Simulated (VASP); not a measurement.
# Ca2C (Fm-3m) in VASP: further runs, part 2 of 2

VASP 6.6.1. Earlier steps stand in the parts before.

## 3. Single point, PBE

Input file INCAR:

```
SYSTEM = Ca2C
PREC = Accurate
ENCUT = 600
EDIFF = 1E-6
ISMEAR = 1
SIGMA = 0.05
LREAL = .FALSE.
LASPH = .TRUE.
NELM = 120
ALGO = Normal
ISIF = 2
LWAVE = .FALSE.
LCHARG = .FALSE.
GGA = PE
NBANDS = 19
GGA_COMPAT = .FALSE.
```

Input file KPOINTS:

```
Automatic mesh
0
G
  6 6 6
  0 0 0
```

Input file POSCAR:

```
Ca2C
1.0
    0.0000000000      3.1285803947      3.1285803947
    3.1285803947      0.0000000000      3.1285803947
    3.1285803947      3.1285803947      0.0000000000
C Ca
1 2
Direct
    0.0000000000      0.0000000000      0.0000000000
    0.2500000000      0.2500000000      0.2500000000
    0.7500000000      0.7500000000      0.7500000000
```

Potentials or basis: VASP PAW PBE potentials, release 64 (C, Ca_sv).

Command:

```console
cat potpaw_PBE.64/C/POTCAR potpaw_PBE.64/Ca_sv/POTCAR > POTCAR
mpirun -np 1 vasp_std > vasp.out
```

OUTCAR:

```text
SYSTEM = Ca2C
   PREC = Accurate
   ENCUT = 600
   EDIFF = 1E-6
   ISMEAR = 1
   LREAL = .FALSE.
   LASPH = .TRUE.
   NELM = 120
   ISIF = 2
   GGA = PE

 ion  position               nearest neighbor table
   1  0.000  0.000  0.000-
   2  0.250  0.250  0.250-   3 3.13   3 3.13   3 3.13   3 3.13   3 3.13   3 3.13
   3  0.750  0.750  0.750-   2 3.13   2 3.13   2 3.13   2 3.13   2 3.13   2 3.13

  LATTYP: Found a face centered cubic cell.
 ALAT       =     6.2571607894

  Lattice vectors:

 A1 = (   0.0000000000,   3.1285803947,   3.1285803947)
 A2 = (   3.1285803947,   0.0000000000,   3.1285803947)
 A3 = (   3.1285803947,   3.1285803947,   0.0000000000)

Analysis of symmetry for initial positions (statically):
=====================================================================
 Subroutine PRICEL returns:
 Original cell was already a primitive cell.

 Routine SETGRP: Setting up the symmetry group for a
 face centered cubic supercell.

 Subroutine GETGRP returns: Found 48 space group operations
 (whereof 48 operations were pure point group operations)
 out of a pool of 48 trial point group operations.

The static configuration has the point symmetry O_h .

Analysis of symmetry for dynamics (positions and initial velocities):
=====================================================================
 Subroutine PRICEL returns:
 Original cell was already a primitive cell.

 Routine SETGRP: Setting up the symmetry group for a
 face centered cubic supercell.

 Subroutine GETGRP returns: Found 48 space group operations
 (whereof 48 operations were pure point group operations)
 out of a pool of 48 trial point group operations.

The dynamic configuration has the point symmetry O_h .

 Subroutine INISYM returns: Found 48 space group operations
 (whereof 48 operations are pure point group operations),
 and found     1 'primitive' translations

----------------------------------------------------------------------------------------

                                     Primitive cell

  volume of cell :      61.2452

  direct lattice vectors                    reciprocal lattice vectors
     0.000000000  3.128580395  3.128580395    -0.159816894  0.159816894  0.159816894
     3.128580395  0.000000000  3.128580395     0.159816894 -0.159816894  0.159816894
     3.128580395  3.128580395  0.000000000     0.159816894  0.159816894 -0.159816894

  length of vectors
     4.424480825  4.424480825  4.424480825     0.276810980  0.276810980  0.276810980

  position of ions in fractional coordinates (direct lattice)
     0.000000000  0.000000000  0.000000000
     0.250000000  0.250000000  0.250000000
     0.750000000  0.750000000  0.750000000

  ion indices of the primitive-cell ions
   primitive index   ion index
                 1           1
                 2           2
                 3           3

----------------------------------------------------------------------------------------

 KPOINTS: Automatic mesh

Automatic generation of k-mesh.
 Grid dimensions read from file:
 generate k-points for:    6    6    6

 Generating k-lattice:

  Cartesian coordinates                     Fractional coordinates (reciprocal lattice)
    -0.026636149  0.026636149  0.026636149     0.166666667  0.000000000  0.000000000
     0.026636149 -0.026636149  0.026636149     0.000000000  0.166666667  0.000000000
     0.026636149  0.026636149 -0.026636149     0.000000000  0.000000000  0.166666667

  Length of vectors
     0.046135163  0.046135163  0.046135163

  Shift w.r.t. Gamma in fractional coordinates (k-lattice)
     0.000000000  0.000000000  0.000000000

 Subroutine IBZKPT returns following result:
 ===========================================

 Found     16 irreducible k-points:

 Following reciprocal coordinates:
            Coordinates               Weight
  0.000000  0.000000  0.000000      1.000000
  0.166667  0.000000  0.000000      8.000000
  0.333333  0.000000  0.000000      8.000000
  0.500000  0.000000  0.000000      4.000000
  0.166667  0.166667  0.000000      6.000000
  0.333333  0.166667  0.000000     24.000000
[... 8 lines left out ...]
 -0.333333  0.333333  0.166667     24.000000
 -0.333333  0.500000  0.166667     12.000000
   k-points           NKPTS =     16   k-points in BZ     NKDIM =     16   number of bands    NBANDS=     19
   number of dos      NEDOS =    301   number of ions     NIONS =      3
   total plane-waves  NPLWV =  46656
   dimension x,y,z NGX =    36 NGY =   36 NGZ =   36
   dimension x,y,z NGXF=    72 NGYF=   72 NGZF=   72
   ions per type =               1   2
   NGX,Y,Z   is equivalent  to a cutoff of  13.53, 13.53, 13.53 a.u.
   NGXF,Y,Z  is equivalent  to a cutoff of  27.05, 27.05, 27.05 a.u.
 SYSTEM =  Ca2C
   PREC   = accura    normal or accurate (medium, high low for compatibility)
   ISTART =      0    job   : 0-new  1-cont  2-samecut
   ICHARG =      2    charge: 1-file 2-atom 10-const
   ISPIN  =      1    spin polarized calculation?
   LNONCOLLINEAR =      F non collinear calculations
   LSORBIT =      F    spin-orbit coupling
   LASPH  =      T    aspherical Exc in radial PAW
   ENCUT  =  600.0 eV  44.10 Ry    6.64 a.u.   8.84  8.84  8.84*2*pi/ulx,y,z
   NELM   =    120;   NELMIN=  2; NELMDL= -5     # of ELM steps
   EDIFF  = 0.1E-05   stopping-criterion for ELM
   LREAL  =      F    real-space projection
   EDIFFG = 0.1E-04   stopping-criterion for IOM
   NSW    =      0    number of steps for IOM
   IBRION =     -1    ionic relax: 0-MD 1-quasi-New 2-CG
   NFREE  =      0    steps in history (QN), initial steepest desc. (CG)
   ISIF   =      2    stress and relaxation
   ISYM   =      2    0-nonsym 1-usesym 2-fastsym
   POTIM  = 0.5000    time-step for ionic-motion
   TEBEG  =    0.0;   TEEND  =   0.0 temperature during run
   PSTRESS=    0.0 pullay stress
   NELECT =      24.0000    total number of electrons
   NUPDOWN=      -1.0000    fix difference up-down
   EMIN   =  10.00;   EMAX   =-10.00  energy-range for DOS
   EFERMI =   0.00;   METHOD = LEGACY
   ISMEAR =     1;   SIGMA  =   0.05  broadening in eV -4-tet -1-fermi 0-gaus
   EFERMI_NEDOS =   21; number of points for ismear=-14 and -15
   IALGO  =     38    algorithm
   IMIX   =      4    mixing-type and parameters
     AMIX     =   0.40;   BMIX     =  1.00
     AMIX_MAG =   1.60;   BMIX_MAG =  1.00
  volume/ion in A,a.u.               =      20.42       137.77
  Fermi-wavevector in a.u.,A,eV,Ry     =   1.197994  2.263880 19.526936  1.435189
  Thomas-Fermi vector in A             =   2.333894
   LORBIT       =      0    0 simple, 1 ext, 2 COOP (PROOUT), +10 PAW based schemes
   GGA     = PE    functional components
   LHFCALC =     F    Hartree Fock is set to
   AEXX    =    0.0000 exact exchange contribution
   IVDW    =     0    specifies the selected vdW correction
   LEPSILON=     F    determine dielectric tensor
   LRPA    =     F    only Hartree local field effects (RPA)
 non-spin polarized calculation
 Methfessel and Paxton  Order N= 1 SIGMA  =   0.05
  energy-cutoff  :      600.00
  volume of cell :       61.25
 maximum number of plane-waves:      2085
   NGX = 17   NGY = 17   NGZ = 17

 number of electron      24.0000003 magnetization

 Free energy of the ion-electron system (eV)
  ---------------------------------------------------
  ext. energy  EPLUGINS =         0.00000000
  ---------------------------------------------------
  free energy    TOTEN  =       -12.06232275 eV

  energy without entropy =      -12.06240549  energy(sigma->0) =      -12.06235033

 E-fermi :   3.2970     XC(G=0):  -9.4874

 val. band max:        3.2549308504   @ k =   0.5000   0.5000   0.0000
 cond. band min:       3.4591885485   @ k =   0.5000   0.5000   0.0000
 fundamental gap:      0.2042576981
 Fermi energy:         3.2969552062

 k-point     1 :       0.0000    0.0000    0.0000
  band No.  band energies     occupation
      1     -37.0466      2.00000
      2     -36.8333      2.00000
      3     -18.2138      2.00000
      4     -18.2138      2.00000
      5     -18.2138      2.00000
      6     -17.7778      2.00000
[... 11 lines left out ...]
     18       9.0545      0.00000
     19       9.8399      0.00000
[... 309 lines left out ...]
 k-point    16 :      -0.3333    0.5000    0.1667
  band No.  band energies     occupation
      1     -36.9541      2.00000
      2     -36.9187      2.00000
      3     -18.4034      2.00000
      4     -18.3406      2.00000
      5     -18.1680      2.00000
      6     -17.8707      2.00000
[... 11 lines left out ...]
     18       7.8359      0.00000
     19       8.7016      0.00000

------------------------ aborting loop because EDIFF is reached ----------------------------------------

  FORCE on cell =-STRESS in cart. coord.  units (eV):
  Direction    XX          YY          ZZ          XY          YZ          ZX
  --------------------------------------------------------------------------------------
  -------------------------------------------------------------------------------------
  Total        0.3533230      0.3533230      0.3533230      0.0000000      0.0000000      0.0000000
  in kB        9.2429495      9.2429495      9.2429495      0.0000000      0.0000000      0.0000000
  external PRESSURE =       9.2429495 kB  Pullay stress =       0.0000000 kB

 VOLUME and BASIS-vectors are now :
 -----------------------------------------------------------------------------
  energy-cutoff  :      600.00
  volume of cell :       61.25
      direct lattice vectors                 reciprocal lattice vectors
     0.000000000  3.128580395  3.128580395    -0.159816894  0.159816894  0.159816894
     3.128580395  0.000000000  3.128580395     0.159816894 -0.159816894  0.159816894
     3.128580395  3.128580395  0.000000000     0.159816894  0.159816894 -0.159816894

 POSITION                                       TOTAL-FORCE (eV/Angst)
 -----------------------------------------------------------------------------------
      0.00000      0.00000      0.00000        -0.000000     -0.000000      0.000000
      1.56429      1.56429      1.56429         0.000000      0.000000     -0.000000
      4.69287      4.69287      4.69287        -0.000000     -0.000000      0.000000
 -----------------------------------------------------------------------------------
    total drift:                                0.000000      0.000000      0.000000

  FREE ENERGIE OF THE ION-ELECTRON SYSTEM (eV)
  ---------------------------------------------------
  free  energy   TOTEN  =       -12.0623227506 eV

  energy  without entropy=      -12.0624054877  energy(sigma->0) =      -12.06235033
```

stdout:

```text
POSCAR found type information on POSCAR C Ca
 POSCAR found :  2 types and       3 ions
 scaLAPACK will be used
 LDA part: xc-table for (Slater+PW92), standard interpolation
 POSCAR, INCAR and KPOINTS ok, starting setup
 FFT: planning ... GRIDC
 FFT: planning ... GRID_SOFT
 FFT: planning ... GRID
 WAVECAR not read
 entering main loop
```

It took 24 s on 1 thread of Intel Xeon 8481C, shared host; peak memory 0.21 GiB.

What came out:

| Item | Value |
| --- | --- |
| Free energy | -12.0623 eV |
| Pressure | 0.9 GPa |
| Band gap on the k mesh | 0.20 eV |

Levels at points of the mesh, in eV from the valence-band top:
```csv
k point,band 8,band 9,band 10,band 11,band 12,band 13,band 14,band 15,band 16,band 17
"(0.00, 0.00, 0.00)",-21.03,-8.38,-1.07,-1.07,-1.07,0.80,1.86,1.86,5.80,5.80
"(0.50, 0.00, 0.00)",-21.26,-7.76,-1.94,-0.41,-0.41,2.71,2.99,2.99,4.15,4.46
"(0.50, 0.50, 0.00)",-20.92,-7.62,-2.01,0.00,0.00,0.20,2.48,2.70,4.74,4.74
```

Caveat: the structure was generated, so it needn't be the stable form of Ca2C; semilocal functionals underestimate gaps, and a narrow one can read as zero. A k mesh can miss the band edges.
